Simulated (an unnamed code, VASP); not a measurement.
Two plane-wave programs on TiO2

POSCAR

```
TiO2
1.0
    5.1570000000      0.0000000000      0.0000000000
    0.0000000000      9.1910000000      0.0000000000
    0.0000000000      0.0000000000      5.4630000000
Ti O
8 16
Direct
    0.1388841587      0.1289667645      0.9054172379
    0.6388841587      0.3710332355      0.0945827621
    0.8611158413      0.6289667645      0.5945827621
    0.3611158413      0.8710332355      0.4054172379
    0.8611158413      0.8710332355      0.0945827621
    0.3611158413      0.6289667645      0.9054172379
    0.1388841587      0.3710332355      0.4054172379
    0.6388841587      0.1289667645      0.5945827621
    0.8161176901      0.0096700113      0.8509726598
    0.3161176901      0.4903299887      0.1490273402
    0.1838823099      0.5096700113      0.6490273402
    0.6838823099      0.9903299887      0.3509726598
    0.1838823099      0.9903299887      0.1490273402
    0.6838823099      0.5096700113      0.8509726598
    0.8161176901      0.4903299887      0.3509726598
    0.3161176901      0.0096700113      0.6490273402
    0.4642817632      0.2299264137      0.8915039928
    0.9642817632      0.2700735863      0.1084960072
    0.5357182368      0.7299264137      0.6084960072
    0.0357182368      0.7700735863      0.3915039928
    0.5357182368      0.7700735863      0.1084960072
    0.0357182368      0.7299264137      0.8915039928
    0.4642817632      0.2700735863      0.3915039928
    0.9642817632      0.2299264137      0.6084960072
```

The input INCAR.step1:

```
  PREC = Accurate
  ENCUT = 520
  ISMEAR = -1
  SIGMA = 0.02
  LREAL = Auto
  LASPH = True
  NELM = 60
  NBANDS = 114
  GGA = PE
  ALGO = Normal
  EDIFF = 1E-4
  LWAVE = True
  LCHARG = False
  KPAR = 4
```

File INCAR.step2:

```
  PREC = Accurate
  ENCUT = 520
  EDIFF = 1E-8
  ISMEAR = -1
  SIGMA = 0.02
  LREAL = Auto
  LASPH = True
  NELM = 60
  ALGO = Normal
  ISIF = 2
  LWAVE = False
  LCHARG = False
  METAGGA = R2SCAN
  LMIXTAU = True
  LEFG = True
  NBANDS = 114
  ISTART = 1
  KPAR = 4
```

The input KPOINTS:

```
regular mesh
0
Gamma
  4 3 4
```

Input for the unnamed code:

```yaml
crystal:
  lattice:
    - [5.157, 0.0, 0.0]
    - [0.0, 9.191, 0.0]
    - [0.0, 0.0, 5.463]
  atoms:
    - { symbol: Ti, position: [0.1388841587, 0.1289667645, 0.9054172379] }
    - { symbol: Ti, position: [0.6388841587, 0.3710332355, 0.0945827621] }
    - { symbol: Ti, position: [0.8611158413, 0.6289667645, 0.5945827621] }
    - { symbol: Ti, position: [0.3611158413, 0.8710332355, 0.4054172379] }
    - { symbol: Ti, position: [0.8611158413, 0.8710332355, 0.0945827621] }
    - { symbol: Ti, position: [0.3611158413, 0.6289667645, 0.9054172379] }
    - { symbol: Ti, position: [0.1388841587, 0.3710332355, 0.4054172379] }
    - { symbol: Ti, position: [0.6388841587, 0.1289667645, 0.5945827621] }
    - { symbol: O, position: [0.8161176901, 0.0096700113, 0.8509726598] }
    - { symbol: O, position: [0.3161176901, 0.4903299887, 0.1490273402] }
    - { symbol: O, position: [0.1838823099, 0.5096700113, 0.6490273402] }
    - { symbol: O, position: [0.6838823099, 0.9903299887, 0.3509726598] }
    - { symbol: O, position: [0.1838823099, 0.9903299887, 0.1490273402] }
    - { symbol: O, position: [0.6838823099, 0.5096700113, 0.8509726598] }
    - { symbol: O, position: [0.8161176901, 0.4903299887, 0.3509726598] }
    - { symbol: O, position: [0.3161176901, 0.0096700113, 0.6490273402] }
    - { symbol: O, position: [0.4642817632, 0.2299264137, 0.8915039928] }
    - { symbol: O, position: [0.9642817632, 0.2700735863, 0.1084960072] }
    - { symbol: O, position: [0.5357182368, 0.7299264137, 0.6084960072] }
    - { symbol: O, position: [0.0357182368, 0.7700735863, 0.3915039928] }
    - { symbol: O, position: [0.5357182368, 0.7700735863, 0.1084960072] }
    - { symbol: O, position: [0.0357182368, 0.7299264137, 0.8915039928] }
    - { symbol: O, position: [0.4642817632, 0.2700735863, 0.3915039928] }
    - { symbol: O, position: [0.9642817632, 0.2299264137, 0.6084960072] }
kpoints:
  mp_grid: { grid: [4, 3, 4] }
scf:
  occupations: { method: fermi_dirac, width: 0.02 }
hamiltonian:
  xc: r2scan
  pseudopotentials: { kind: paw, frozen_core: stored }
output:
  forces: true
  stress: true
  populations: true
  efg: { quadrupole_moments_barn: { Ti: 0.247, O: -0.02558 } }
  write_density: true
  write_potential: true
  elf: true
  volumetric_format: npy
```

Alike in both runs: task electric field gradients; functional r2SCAN; k mesh 4 × 3 × 4; occupations fermi-dirac, width 0.02 eV; no spin polarisation.

|  | VASP | unnamed code |
| --- | --- | --- |
| version | VASP 6.6.1 | unnamed code |
| potentials or method | VASP PAW PBE potentials, release 64 (Ti_sv, O) | plane-wave PAW, scalar-relativistic |
| plane-wave cutoff (eV) | 520 | 500 |
| valence electrons in the cell | 192 | 192 |

```csv
,VASP,unnamed code,unnamed code less VASP
gap on the k mesh at the Fermi level (eV),2.75,2.73,-0.020
pressure (GPa),-0.4,-1.6,-1.27
"traceless stress, the component that is largest in VASP (GPa)",-0.47,-0.46,+0.013
rms of the force components (eV/Å),0.054,0.043,-0.0114
size of Vzz on the site where it differs most (V/Å²),20.0,22.5,+2.52
```

VASP's potentials were made for PBE, not for r2SCAN. Atom by atom the forces differ by 0.047 eV/Å (rms over components).

Run times:

|  | unnamed code | VASP |
| --- | --- | --- |
| wall time | 31 s | not given |
| run on | 1 thread | 4 cores (one MPI rank each) |
| processor | AMD EPYC 9R45 (Zen 5) | Intel Xeon Platinum 8259CL (Skylake/Cascade Lake) |
| launch command | `dft run input.yaml --threads 1 --pin off --max-ram 3072MiB --backend cpu --events-out ev --progress --plain --runs-dir out` | `mpirun -np 4 vasp_std > vasp.out` |

Each run was timed once on a shared host, so it is rough. A time includes anything else that the run computed. The unnamed code was a development build. These times show the scale of the cost.
